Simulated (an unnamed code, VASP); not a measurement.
HfN: VASP beside the unnamed code

```
Hf N
1.0
     3.49279   -0.00086    0.00112
    -1.74713    3.02077   -0.00072
     0.00413   -0.00064   11.27988
Hf N
4 4
Cartesian
  0.0018 2.0123 5.6371
  0.0038 2.0120 11.2770
  1.7467 1.0071 2.8177
  1.7487 1.0069 8.4577
  0.0008 2.0125 2.1071
  0.0029 2.0122 7.7471
  1.7477 1.0070 4.9276
  1.7498 1.0066 10.5676
```

Change from the starting cell: cell x2, atoms moved at random (sigma 0.1 Å) and cell strained at random (1.5 %), then relaxed without symmetry.

Alike in both runs: functional PBE; k mesh 6 × 6 × 2; occupations gaussian, width 0.2 eV; no spin polarisation.

The unnamed code relaxed the structure, and its values are those at the end. VASP's run is a single point on that final structure, the one shown.

|  | VASP | unnamed code |
| --- | --- | --- |
| version | VASP 6.6.1 | unnamed code |
| potentials or method | VASP PAW PBE potentials, release 64 (Hf_pv, N) | scalar-relativistic, plane waves, PAW |
| plane-wave cutoff (eV) | 520 | 420 |
| valence electrons in the cell | 60 | 124 |

```csv
,VASP,unnamed code,unnamed code less VASP
gap on the k mesh at the Fermi level (eV),none,none,-
pressure (GPa),-1.0,0.0,+0.99
```

A gap of «none» marks a metal or a gap that the smearing closes. With one functional, cell and mesh, what is left measures potentials, basis and numerics. VASP's potentials hold 60 valence electrons a cell and the unnamed code's 124, so a difference there can come from the potentials and not from the codes.

Spin-orbit coupling is off throughout.

How long it took:

|  | VASP | unnamed code |
| --- | --- | --- |
| wall time | not given | 5.1 min |
| run on | 1 core | 1 thread |
| processor | Intel Xeon 8259CL | Arm Neoverse V1 |
| launch command | `mpirun -np 1 vasp_std > vasp.out` | `dft run input.yaml --threads 1 --pin off --max-ram 2048MiB --backend cpu --events-out ev --progress --plain --runs-dir out` |

Each time is that of a single run on a shared host, so it is rough. The unnamed code's time covers its whole relaxation, of 6 steps. The unnamed code was a development build.
